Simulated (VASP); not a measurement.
# RaSe (Pm-3m) in VASP: further runs

The runs below take RaSe through single point, with PBEsol.

All numbers are computed with VASP 6.6.1; they aren't measurements. Logs are shortened: lines on timing, memory, paths and dates and some standing lists are left out, and cuts for length are marked.

### 1 The cell of the first run

The structure is cubic, space group Pm-3m (No. 221). Conventional cell: a = 4.013 Å, b = 4.013 Å, c = 4.013 Å, α = 90.00°, β = 90.00°, γ = 90.00°. Within 4.6 Å of Ra (site symmetry m-3m) lie 8 Se at 3.48 Å and 6 Ra at 4.01 Å. Se (site symmetry m-3m) has 8 Ra at 3.48 Å and 6 Se at 4.01 Å within 4.6 Å.

### 2 Single point, PBEsol

INCAR reads:

```
PREC = Accurate ; ENCUT = 520
EDIFF = 1E-6 ; ISMEAR = 0
SIGMA = 0.05 ; LREAL = False
LASPH = True ; NELM = 60
ALGO = Normal ; ISIF = 2
LWAVE = False ; LCHARG = True
GGA = PS ; LELF = True
LVHAR = True ; NBANDS = 15
```

KPOINTS reads:

```
regular mesh
0
Gamma
  6 6 6
```

POSCAR reads:

```
RaSe
1.0
    4.0126971350      0.0000000000      0.0000000000
    0.0000000000      4.0126971350      0.0000000000
    0.0000000000      0.0000000000      4.0126971350
Ra Se
1 1
Direct
    0.0000000000      0.0000000000      0.0000000000
    0.5000000000      0.5000000000      0.5000000000
```

Potentials or basis: VASP PAW PBE potentials, release 64 (Ra_sv, Se).

Started as:

```console
$ cat potpaw_PBE.64/Ra_sv/POTCAR potpaw_PBE.64/Se/POTCAR > POTCAR
$ mpirun -np 1 vasp_std > vasp.out
```

OUTCAR:

```text
PREC = Accurate
   ENCUT = 520
   EDIFF = 1E-6
   ISMEAR = 0
   LREAL = False
   LASPH = True
   NELM = 60
   ISIF = 2
   GGA = PS

 ion  position               nearest neighbor table
   1  0.000  0.000  0.000-
   2  0.500  0.500  0.500-

  LATTYP: Found a simple cubic cell.
 ALAT       =     4.0126971350

  Lattice vectors:

 A1 = (   4.0126971350,   0.0000000000,   0.0000000000)
 A2 = (   0.0000000000,   4.0126971350,   0.0000000000)
 A3 = (   0.0000000000,   0.0000000000,   4.0126971350)

Analysis of symmetry for initial positions (statically):
=====================================================================
 Subroutine PRICEL returns:
 Original cell was already a primitive cell.

 Routine SETGRP: Setting up the symmetry group for a
 simple cubic supercell.

 Subroutine GETGRP returns: Found 48 space group operations
 (whereof 48 operations were pure point group operations)
 out of a pool of 48 trial point group operations.

The static configuration has the point symmetry O_h .

Analysis of symmetry for dynamics (positions and initial velocities):
=====================================================================
 Subroutine PRICEL returns:
 Original cell was already a primitive cell.

 Routine SETGRP: Setting up the symmetry group for a
 simple cubic supercell.

 Subroutine GETGRP returns: Found 48 space group operations
 (whereof 48 operations were pure point group operations)
 out of a pool of 48 trial point group operations.

The dynamic configuration has the point symmetry O_h .

 Subroutine INISYM returns: Found 48 space group operations
 (whereof 48 operations are pure point group operations),
 and found     1 'primitive' translations

----------------------------------------------------------------------------------------

                                     Primitive cell

  volume of cell :      64.6114

  direct lattice vectors                    reciprocal lattice vectors
     4.012697135  0.000000000  0.000000000     0.249208940  0.000000000  0.000000000
     0.000000000  4.012697135  0.000000000     0.000000000  0.249208940  0.000000000
     0.000000000  0.000000000  4.012697135     0.000000000  0.000000000  0.249208940

  length of vectors
     4.012697135  4.012697135  4.012697135     0.249208940  0.249208940  0.249208940

  position of ions in fractional coordinates (direct lattice)
     0.000000000  0.000000000  0.000000000
     0.500000000  0.500000000  0.500000000

  ion indices of the primitive-cell ions
   primitive index   ion index
                 1           1
                 2           2

----------------------------------------------------------------------------------------

 KPOINTS: regular mesh

Automatic generation of k-mesh.
 Grid dimensions read from file:
 generate k-points for:    6    6    6

 Generating k-lattice:

  Cartesian coordinates                     Fractional coordinates (reciprocal lattice)
     0.041534823  0.000000000  0.000000000     0.166666667  0.000000000  0.000000000
     0.000000000  0.041534823  0.000000000     0.000000000  0.166666667  0.000000000
     0.000000000  0.000000000  0.041534823     0.000000000  0.000000000  0.166666667

  Length of vectors
     0.041534823  0.041534823  0.041534823

  Shift w.r.t. Gamma in fractional coordinates (k-lattice)
     0.000000000  0.000000000  0.000000000

 Subroutine IBZKPT returns following result:
 ===========================================

 Found     20 irreducible k-points:

 Following reciprocal coordinates:
            Coordinates               Weight
  0.000000  0.000000  0.000000      1.000000
  0.166667  0.000000  0.000000      6.000000
  0.333333  0.000000  0.000000      6.000000
  0.500000  0.000000  0.000000      3.000000
  0.166667  0.166667  0.000000     12.000000
  0.333333  0.166667  0.000000     24.000000
[... 12 lines left out ...]
  0.500000  0.500000  0.333333      6.000000
  0.500000  0.500000  0.500000      1.000000
   k-points           NKPTS =     20   k-points in BZ     NKDIM =     20   number of bands    NBANDS=     15
   number of dos      NEDOS =    301   number of ions     NIONS =      2
   total plane-waves  NPLWV =  27000
   dimension x,y,z NGX =    30 NGY =   30 NGZ =   30
   dimension x,y,z NGXF=    60 NGYF=   60 NGZF=   60
   ions per type =               1   1
   NGX,Y,Z   is equivalent  to a cutoff of  12.43, 12.43, 12.43 a.u.
   NGXF,Y,Z  is equivalent  to a cutoff of  24.86, 24.86, 24.86 a.u.
 SYSTEM =  unknown system
   PREC   = accura    normal or accurate (medium, high low for compatibility)
   ISTART =      0    job   : 0-new  1-cont  2-samecut
   ICHARG =      2    charge: 1-file 2-atom 10-const
   ISPIN  =      1    spin polarized calculation?
   LNONCOLLINEAR =      F non collinear calculations
   LSORBIT =      F    spin-orbit coupling
   LASPH  =      T    aspherical Exc in radial PAW
   ENCUT  =  520.0 eV  38.22 Ry    6.18 a.u.   7.46  7.46  7.46*2*pi/ulx,y,z
   NELM   =     60;   NELMIN=  2; NELMDL= -5     # of ELM steps
   EDIFF  = 0.1E-05   stopping-criterion for ELM
   LREAL  =      F    real-space projection
   EDIFFG = 0.1E-04   stopping-criterion for IOM
   NSW    =      0    number of steps for IOM
   IBRION =     -1    ionic relax: 0-MD 1-quasi-New 2-CG
   NFREE  =      0    steps in history (QN), initial steepest desc. (CG)
   ISIF   =      2    stress and relaxation
   ISYM   =      2    0-nonsym 1-usesym 2-fastsym
   POTIM  = 0.5000    time-step for ionic-motion
   TEBEG  =    0.0;   TEEND  =   0.0 temperature during run
   PSTRESS=    0.0 pullay stress
   NELECT =      16.0000    total number of electrons
   NUPDOWN=      -1.0000    fix difference up-down
   EMIN   =  10.00;   EMAX   =-10.00  energy-range for DOS
   EFERMI =   0.00;   METHOD = LEGACY
   ISMEAR =     0;   SIGMA  =   0.05  broadening in eV -4-tet -1-fermi 0-gaus
   EFERMI_NEDOS =   21; number of points for ismear=-14 and -15
   IALGO  =     38    algorithm
   IMIX   =      4    mixing-type and parameters
     AMIX     =   0.40;   BMIX     =  1.00
     AMIX_MAG =   1.60;   BMIX_MAG =  1.00
  volume/ion in A,a.u.               =      32.31       218.01
  Fermi-wavevector in a.u.,A,eV,Ry     =   1.028044  1.942722 14.379655  1.056875
  Thomas-Fermi vector in A             =   2.162020
   LORBIT       =      0    0 simple, 1 ext, 2 COOP (PROOUT), +10 PAW based schemes
   GGA     = PS    functional components
   LHFCALC =     F    Hartree Fock is set to
   AEXX    =    0.0000 exact exchange contribution
   IVDW    =     0    specifies the selected vdW correction
   LEPSILON=     F    determine dielectric tensor
   LRPA    =     F    only Hartree local field effects (RPA)
 non-spin polarized calculation
 Gauss-broadening in eV      SIGMA  =   0.05
  energy-cutoff  :      520.00
  volume of cell :       64.61
 maximum number of plane-waves:      1755
 NGX is ok and might be reduce to    30
   NGX = 15   NGY = 15   NGZ = 15

 number of electron      16.0000000 magnetization

 Free energy of the ion-electron system (eV)
  ---------------------------------------------------
  ext. energy  EPLUGINS =         0.00000000
  ---------------------------------------------------
  free energy    TOTEN  =        -9.02561654 eV

  energy without entropy =       -9.02561654  energy(sigma->0) =       -9.02561654

 E-fermi :   3.9206     XC(G=0):  -9.6614

 val. band max:        3.6669841959   @ k =   0.0000   0.0000   0.0000
 cond. band min:       5.1825762774   @ k =   0.0000   0.0000   0.0000
 fundamental gap:      1.5155920814
 Fermi energy:         3.9205551329

 k-point     1 :       0.0000    0.0000    0.0000
  band No.  band energies     occupation
      1     -25.3692      2.00000
      2      -7.7699      2.00000
      3      -6.7756      2.00000
      4      -6.7756      2.00000
      5      -6.7756      2.00000
      6       3.6670      2.00000
      7       3.6670      2.00000
      8       3.6670      2.00000
      9       5.1826      0.00000
     10       5.1826      0.00000
     11       6.1238      0.00000
     12      10.7700      0.00000
     13      10.7700      0.00000
     14      10.7700      0.00000
     15      12.1041      0.00000

 k-point     2 :       0.1667    0.0000    0.0000
  band No.  band energies     occupation
      1     -25.3557      2.00000
      2      -8.1351      2.00000
      3      -6.7383      2.00000
      4      -6.7383      2.00000
      5      -6.5073      2.00000
      6       2.4558      2.00000
      7       3.5135      2.00000
      8       3.5135      2.00000
      9       5.3720      0.00000
     10       6.1252      0.00000
     11       7.4054      0.00000
     12      10.4515      0.00000
     13      10.4515      0.00000
     14      10.9150      0.00000
     15      10.9540      0.00000

 k-point     3 :       0.3333    0.0000    0.0000
  band No.  band energies     occupation
      1     -25.3286      2.00000
      2      -8.6619      2.00000
      3      -6.6618      2.00000
      4      -6.6618      2.00000
      5      -6.1222      2.00000
      6       1.0857      2.00000
      7       3.2024      2.00000
      8       3.2024      2.00000
      9       5.8761      0.00000
     10       8.2739      0.00000
     11       9.2408      0.00000
     12       9.3971      0.00000
     13      10.5434      0.00000
     14      10.5434      0.00000
     15      11.3144      0.00000
[... 271 lines left out ...]
 k-point    19 :       0.5000    0.5000    0.3333
  band No.  band energies     occupation
      1     -25.2272      2.00000
      2      -7.5281      2.00000
      3      -7.5281      2.00000
      4      -7.2490      2.00000
      5      -7.1234      2.00000
      6       1.2928      2.00000
      7       1.2928      2.00000
      8       1.4431      2.00000
      9       8.8156      0.00000
     10       9.9829      0.00000
     11       9.9829      0.00000
     12      10.5086      0.00000
     13      12.1512      0.00000
     14      12.1512      0.00000
     15      13.6946      0.00000

 k-point    20 :       0.5000    0.5000    0.5000
  band No.  band energies     occupation
      1     -25.2149      2.00000
      2      -7.4642      2.00000
      3      -7.4642      2.00000
      4      -7.4642      2.00000
      5      -7.0419      2.00000
      6       0.9691      2.00000
      7       0.9691      2.00000
      8       0.9691      2.00000
      9      10.9468      0.00000
     10      10.9468      0.00000
     11      10.9468      0.00000
     12      11.7481      0.00000
     13      11.7481      0.00000
     14      11.7481      0.00000
     15      13.3354      0.00000

------------------------ aborting loop because EDIFF is reached ----------------------------------------

  FORCE on cell =-STRESS in cart. coord.  units (eV):
  Direction    XX          YY          ZZ          XY          YZ          ZX
  --------------------------------------------------------------------------------------
  -------------------------------------------------------------------------------------
  Total        0.0171090      0.0171090      0.0171090      0.0000000     -0.0000000     -0.0000000
  in kB        0.4242536      0.4242536      0.4242536      0.0000000     -0.0000000     -0.0000000
  external PRESSURE =       0.4242536 kB  Pullay stress =       0.0000000 kB

 VOLUME and BASIS-vectors are now :
 -----------------------------------------------------------------------------
  energy-cutoff  :      520.00
  volume of cell :       64.61
      direct lattice vectors                 reciprocal lattice vectors
     4.012697135  0.000000000  0.000000000     0.249208940  0.000000000  0.000000000
     0.000000000  4.012697135  0.000000000     0.000000000  0.249208940  0.000000000
     0.000000000  0.000000000  4.012697135     0.000000000  0.000000000  0.249208940

 POSITION                                       TOTAL-FORCE (eV/Angst)
 -----------------------------------------------------------------------------------
      0.00000      0.00000      0.00000         0.000000      0.000000      0.000000
      2.00635      2.00635      2.00635         0.000000      0.000000      0.000000
 -----------------------------------------------------------------------------------
    total drift:                                0.000000     -0.000000     -0.000000

  FREE ENERGIE OF THE ION-ELECTRON SYSTEM (eV)
  ---------------------------------------------------
  free  energy   TOTEN  =        -9.0256165433 eV

  energy  without entropy=       -9.0256165433  energy(sigma->0) =       -9.02561654
```

Run time: 18 s. Hardware: 1 thread of Intel Xeon Platinum 8488C (Sapphire Rapids), shared host; peak memory 0.19 GiB.

What came out:

| Quantity | Value |
| --- | --- |
| Free energy | -9.0256 eV |
| Pressure | 0.0 GPa |
| Band gap on the k mesh | 1.52 eV |

Levels at points of the mesh, in eV from the valence-band top:
```
           k point  band 6  band 7  band 8  band 9  band 10  band 11
(0.00, 0.00, 0.00)    0.00    0.00    0.00    1.52     1.52     2.46
(0.50, 0.00, 0.00)   -3.12   -0.62   -0.62    2.60     4.95     6.27
(0.50, 0.50, 0.00)   -1.19   -1.19    0.00    1.83     3.29     4.55
(0.50, 0.50, 0.50)   -2.70   -2.70   -2.70    7.28     7.28     7.28
```

Caveat: the PAW data sets were made with another functional, which shifts forces and pressure a little; spin-orbit coupling is left out, which moves the levels of the heavy elements.

### 3 Single point, PBEsol

INCAR reads:

```
SYSTEM = RaSe
PREC = Accurate ; ENCUT = 520
EDIFF = 1E-6 ; ISMEAR = 0
SIGMA = 0.05 ; LREAL = .FALSE.
LASPH = .TRUE. ; NELM = 80
ALGO = Normal ; ISIF = 2
LWAVE = .FALSE. ; LCHARG = .TRUE.
GGA = PS ; LELF = .TRUE.
LVHAR = .TRUE. ; NBANDS = 15
```

KPOINTS reads:

```
regular mesh
0
G
  6 6 6
  0 0 0
```

POSCAR reads:

```
RaSe
1.0
    4.0141693850      0.0000000000      0.0000000000
    0.0000000000      4.0141693850      0.0000000000
    0.0000000000      0.0000000000      4.0141693850
Ra Se
1 1
Direct
    0.0000000000      0.0000000000      0.0000000000
    0.5000000000      0.5000000000      0.5000000000
```

Potentials or basis: VASP PAW PBE potentials, release 64 (Ra_sv, Se).

Started as:

```console
$ cat potpaw_PBE.64/Ra_sv/POTCAR potpaw_PBE.64/Se/POTCAR > POTCAR
$ mpirun -np 1 vasp_std > vasp.out
```

It took 17 s on 1 thread of Intel Xeon Platinum 8488C (Sapphire Rapids), shared host; peak memory 0.19 GiB.

It converged, with:

| Item | Value |
| --- | --- |
| Free energy | -9.0256 eV |
| Pressure | 0.0 GPa |
| Band gap on the k mesh | 1.52 eV |

Levels at points of the mesh, in eV from the valence-band top:
```
           k point  band 4  band 5  band 6  band 7  band 8  band 9  band 10  band 11  band 12  band 13
(0.00, 0.00, 0.00)  -10.44  -10.44    0.00    0.00    0.00    1.52     1.52     2.45     7.10     7.10
(0.50, 0.00, 0.00)  -10.29   -9.62   -3.12   -0.62   -0.62    2.60     4.96     6.26     6.77     7.59
(0.50, 0.50, 0.00)  -11.01  -10.18   -1.19   -1.19    0.00    1.83     3.29     4.55     4.55     7.96
(0.50, 0.50, 0.50)  -11.13  -10.71   -2.69   -2.69   -2.69    7.27     7.27     7.27     8.07     8.07
```

Caveat: the PAW data sets were made with another functional, which shifts forces and pressure a little; spin-orbit coupling is left out, which moves the levels of the heavy elements. A k mesh can miss the band edges.
